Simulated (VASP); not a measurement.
Write the native input for VASP 6.6.1 that does the following.

* Task: relaxation of cell and atoms
* Functional: PBEsol
* Potentials or basis: VASP PAW PBE potentials, release 64 (Re)
* Cutoff: 600 eV
* k mesh: 18 × 18 × 18
* Occupations: fermi-dirac, width 0.05 eV
* Spin: no spin polarisation
* Dipole correction: no
* Further INCAR settings: ALGO = Normal; EDIFF = 1e-07; IBRION = 2; EDIFFG = -0.005; NSW = 60; ISIF = 3

The structure of Re lies in POSCAR:

```
Re
1.0
    0.0000000000      1.9379267184      1.9379267184
    1.9379267184      0.0000000000      1.9379267184
    1.9379267184      1.9379267184      0.0000000000
Re
1
Direct
    0.0000000000      0.0000000000      0.0000000000
```

This isn't the form of Re at room conditions, which is hcp.

The input as run:

INCAR

```
SYSTEM = Re
PREC = Accurate ; ENCUT = 600
EDIFF = 1E-7 ; ISMEAR = -1
SIGMA = 0.05 ; LREAL = .FALSE.
LASPH = .TRUE. ; NELM = 120
ALGO = Normal ; ISIF = 3
LWAVE = .FALSE. ; LCHARG = .FALSE.
GGA = PS ; IBRION = 2
NSW = 60 ; EDIFFG = -0.005
GGA_COMPAT = .FALSE. ; NELMIN = 4
```

KPOINTS

```
Automatic mesh
0
G
  18 18 18
  0 0 0
```

Potentials or basis: VASP PAW PBE potentials, release 64 (Re).

Launch:

```bash
$ cat potpaw_PBE.64/Re/POTCAR > POTCAR
$ mpirun -np 1 vasp_std > vasp.out
```

Results of the run:

The relaxed volume is 14.61 Å³/atom. The relaxed cell is a = 2.744 Å, b = 2.744 Å, c = 2.744 Å, α = 60.00°, β = 60.00°, γ = 60.00°, the space group after relaxing (to 0.1 Å) is Fm-3m (No. 225) and the energy gained by relaxing is 0.3 meV/atom. The ionic steps are 3. The pressure after relaxing is 0.0 GPa. The band gap on the k mesh is zero (an odd number of electrons rules out a gap without spin polarisation).

Caveat: the PAW data sets were made with another functional, which shifts forces and pressure a little; spin-orbit coupling is left out, which moves the levels of the heavy elements.

Wall time 39 s on 1 thread of Intel Xeon 8481C, on a shared host, peak memory 0.17 GiB.
